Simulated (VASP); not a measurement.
# SiO2 (P3_221) in VASP: notebook, part 2 of 2

VASP 6.6.1.

### 3 Single point, PBE

File INCAR:

```
PREC = Accurate ; ENCUT = 600
EDIFF = 1E-6 ; ISMEAR = 0
SIGMA = 0.01 ; LREAL = F
LASPH = T ; NELM = 120
ALGO = Normal ; ISIF = 2
LWAVE = F ; LCHARG = F
GGA = PE ; NBANDS = 63
ISYM = 0 ; GGA_COMPAT = F
```

File KPOINTS:

```
Automatic mesh
0
Gamma
  1 1 2
  0.25 0.25 0.25
```

File POSCAR:

```
SiO2
1.0
   -2.5104095500      4.3481568900      5.5092742700
    5.0208191100      0.0000000000      5.5092742700
    2.5104095550      4.3481568950      0.0000000000
Si O
6 12
Direct
    0.4049040100      0.9284293300      0.0715706700
    0.9049040100      0.4284293300      0.5715706700
    0.0000000000      0.0000000000      0.5235253200
    0.5000000000      0.5000000000      0.0235253200
    0.0950959900      0.5715706700      0.9049040100
    0.5950959900      0.0715706700      0.4049040100
    0.0622037900      0.4766466900      0.6819334300
    0.5622037900      0.9766466900      0.1819334300
    0.0640232900      0.8081605200      0.7773965900
    0.5640232900      0.3081605200      0.2773965900
    0.1820486300      0.0234685100      0.2323942700
    0.6820486300      0.5234685100      0.7323942700
    0.3179513700      0.4765314900      0.9379114100
    0.8179513700      0.9765314900      0.4379114100
    0.4359767100      0.6918394800      0.1495804000
    0.9359767100      0.1918394800      0.6495804000
    0.4377962100      0.0233533100      0.7207839100
    0.9377962100      0.5233533100      0.2207839100
```

Potentials or basis: VASP PAW PBE potentials, release 64 (Si, O).

Started as:

```sh
> cat potpaw_PBE.64/Si/POTCAR potpaw_PBE.64/O/POTCAR > POTCAR
> mpirun -np 1 vasp_std > vasp.out
```

OUTCAR:

```text
PREC = Accurate
   ENCUT = 600
   EDIFF = 1E-6
   ISMEAR = 0
   LREAL = F
   LASPH = T
   NELM = 120
   ISIF = 2
   GGA = PE
   ISYM = 0

 ion  position               nearest neighbor table
   1  0.405  0.928  0.072-  17 1.63  11 1.63   8 1.63  15 1.63   6 3.12   6 3.12   3 3.12   4 3.12

   2  0.905  0.428  0.572-  18 1.63  12 1.63   7 1.63  16 1.63   5 3.12   5 3.12   4 3.12   3 3.12

   3  0.000  0.000  0.524-   9 1.63  16 1.63  14 1.63  11 1.63   6 3.12   1 3.12   5 3.12   2 3.12
[... 7 lines left out ...]
   7  0.062  0.477  0.682-   5 1.63   2 1.63
   8  0.562  0.977  0.182-   6 1.63   1 1.63
   9  0.064  0.808  0.777-   3 1.63   5 1.63
  10  0.564  0.308  0.277-   4 1.63   6 1.63
  11  0.182  0.023  0.232-   1 1.63   3 1.63
  12  0.682  0.523  0.732-   2 1.63   4 1.63
  13  0.318  0.477  0.938-   5 1.63   4 1.63
  14  0.818  0.977  0.438-   6 1.63   3 1.63
  15  0.436  0.692  0.150-   4 1.63   1 1.63
  16  0.936  0.192  0.650-   3 1.63   2 1.63
  17  0.438  0.023  0.721-   1 1.63   6 1.63
  18  0.938  0.523  0.221-   2 1.63   5 1.63

IMPORTANT INFORMATION: All symmetrisations will be switched off!
[... 244 lines left out ...]
     60      11.0914      0.00000

 k-point     2 :       0.2500    0.2500   -0.3750
  band No.  band energies     occupation
      1     -18.1392      2.00000
      2     -17.9946      2.00000
      3     -17.8708      2.00000
      4     -17.8582      2.00000
      5     -17.1703      2.00000
      6     -16.9811      2.00000
[... 52 lines left out ...]
     59      10.8856      0.00000
     60      10.9358      0.00000
 [bands above 60 left out]

------------------------ aborting loop because EDIFF is reached ----------------------------------------

  FORCE on cell =-STRESS in cart. coord.  units (eV):
  Direction    XX          YY          ZZ          XY          YZ          ZX
  --------------------------------------------------------------------------------------
  -------------------------------------------------------------------------------------
  Total       -0.3496487     -0.3253163     -0.2962007      0.0016926     -0.0069606      0.0225027
  in kB       -2.3288330     -2.1667671     -1.9728429      0.0112736     -0.0463611      0.1498788
  external PRESSURE =      -2.1561477 kB  Pullay stress =       0.0000000 kB

 VOLUME and BASIS-vectors are now :
 -----------------------------------------------------------------------------
  energy-cutoff  :      600.00
  volume of cell :      240.55
      direct lattice vectors                 reciprocal lattice vectors
    -2.510409550  4.348156890  5.509274270    -0.099585344  0.057495625  0.090756055
     5.020819110  0.000000000  5.509274270     0.099585344 -0.057495625  0.090756055
     2.510409555  4.348156895  0.000000000     0.099585344  0.172486876 -0.090756055

 POSITION                                       TOTAL-FORCE (eV/Angst)
 -----------------------------------------------------------------------------------
      3.82467      2.07179      7.34570         0.008490     -0.011975      0.002984
      1.31426      6.41994      7.34570         0.008406     -0.012012      0.002995
      1.31426      2.27637      0.00000         0.005902      0.010296     -0.000760
      1.31426      2.27637      5.50927         0.005852      0.010380     -0.000845
      4.90270      4.34816      3.67285        -0.011912      0.001522     -0.002299
     -0.11812      4.34816      3.67285        -0.011892      0.001463     -0.002170
[... 10 lines left out ...]
      0.82767      5.03769      2.54060        -0.013266      0.013806      0.010354
      0.82767      5.03769      8.04987        -0.013467      0.014017      0.010480
 -----------------------------------------------------------------------------------
    total drift:                               -0.000642     -0.001081      0.000161

  FREE ENERGIE OF THE ION-ELECTRON SYSTEM (eV)
  ---------------------------------------------------
  free  energy   TOTEN  =      -142.3335983647 eV

  energy  without entropy=     -142.3335983647  energy(sigma->0) =     -142.33359836
```

Run time: 70 s. Hardware: 1 thread of Intel Xeon 8481C, shared host; peak memory 0.36 GiB.

What came out:

* Free energy: -142.3336 eV
* Pressure: -0.2 GPa
* Largest force: 0.022 eV/Å
* Band gap on the k mesh: 6.19 eV

Forces in eV/Å, atoms in the order of the input:
```
Si   0.008 -0.012  0.003
Si   0.008 -0.012  0.003
Si   0.006  0.010 -0.001
Si   0.006  0.010 -0.001
Si  -0.012  0.002 -0.002
Si  -0.012  0.001 -0.002
O    0.017 -0.006 -0.009
O    0.017 -0.006 -0.009
O   -0.011 -0.013 -0.004
O   -0.011 -0.013 -0.004
O   -0.005  0.019 -0.006
O   -0.005  0.019 -0.006
O    0.015  0.005  0.007
O    0.015  0.005  0.007
O   -0.005 -0.018  0.001
O   -0.005 -0.018  0.001
O   -0.013  0.014  0.010
O   -0.013  0.014  0.010
```

Caveat: a shifted mesh leaves out Γ, where band edges can lie.

### 4 Single point, LDA

File INCAR:

```
SYSTEM = SiO2
PREC     = Accurate       ! precision mode
ENCUT    = 600            ! plane-wave cutoff, eV
EDIFF    = 1E-6           ! SCF threshold, eV
ISMEAR   = -1             ! smearing method
SIGMA    = 0.01           ! smearing width, eV
LREAL    = .False.        ! projectors in reciprocal space
LASPH    = .True.         ! aspherical terms in the spheres
NELM     = 120            ! most SCF steps
ALGO     = Normal         ! electronic algorithm
ISIF     = 2              ! what is computed and relaxed
LWAVE    = .False.        ! write WAVECAR
LCHARG   = .False.        ! write CHGCAR
NBANDS   = 63             ! bands
ISYM     = 0            
GGA_COMPAT= .False.
```

KPOINTS is that of step 3.

POSCAR is that of step 3.

Potentials or basis: VASP PAW LDA potentials, release 64 (Si, O).

Started as:

```sh
> cat potpaw_LDA.64/Si/POTCAR potpaw_LDA.64/O/POTCAR > POTCAR
> mpirun -np 1 vasp_std > vasp.out
```

It took 49 s on 1 thread of Intel Xeon (Emerald Rapids), shared host; peak memory 0.28 GiB.

Results (log left out):

- Free energy: -155.6581 eV
- Pressure: -6.6 GPa
- Largest force: 0.313 eV/Å
- Band gap on the k mesh: 5.95 eV

Forces on the atoms (eV/Å):
```
Si   0.016 -0.025  0.003
Si   0.016 -0.025  0.004
Si   0.014  0.024 -0.001
Si   0.014  0.024 -0.001
Si  -0.027  0.002 -0.003
Si  -0.027  0.002 -0.002
O    0.279 -0.032 -0.132
O    0.279 -0.032 -0.132
O   -0.165 -0.227 -0.126
O   -0.165 -0.227 -0.126
O   -0.113  0.259 -0.128
O   -0.113  0.259 -0.128
O    0.277  0.031  0.130
O    0.277  0.031  0.130
O   -0.114 -0.258  0.123
O   -0.114 -0.258  0.123
O   -0.167  0.228  0.133
O   -0.167  0.228  0.133
```

Levels at points of the mesh, in eV from the valence-band top:
```
           k point  band 45  band 46  band 47  band 48  band 49  band 50  band 51  band 52
(0.25, 0.25, 0.12)    -0.49    -0.35    -0.18    -0.07     5.95     8.07     8.61     8.66
```

Caveat: the cell stands under tension; a shifted mesh leaves out Γ, where band edges can lie. A k mesh can miss the band edges.

### 5 Overview

```csv
level,potentials or basis,cell,k mesh,smearing,gap on the mesh (eV),pressure (GPa),largest force (eV/Å)
PBE,"VASP PAW PBE potentials, release 64 (Si, O)","a = 5.021, b = 5.021, c = 5.509 Å, angles 90.0, 90.0, 120.0°, 9 atoms, atomic positions A",4 × 4 × 4,fermi-dirac 0.01 eV,5.70,-0.2,0.02
PBE,"VASP PAW PBE potentials, release 64 (Si, O)","a = 7.454, b = 7.454, c = 5.021 Å, angles 70.3, 70.3, 71.4°, 18 atoms, atomic positions B","1 × 1 × 2, shifted",gaussian 0.01 eV,6.19,-0.2,0.02
LDA,"VASP PAW LDA potentials, release 64 (Si, O)","a = 7.454, b = 7.454, c = 5.021 Å, angles 70.3, 70.3, 71.4°, 18 atoms, atomic positions B","1 × 1 × 2, shifted",fermi-dirac 0.01 eV,5.95,-6.6,0.31
```

Alike in all rows: task single point; no spin polarisation; cutoff (eV) 600.

Caveats: a shifted mesh leaves out Γ, where band edges can lie (at least some runs); the cell stands under tension (at least some runs).

Total energies depend on the potentials used, so only differences within one code and one set of settings carry meaning.
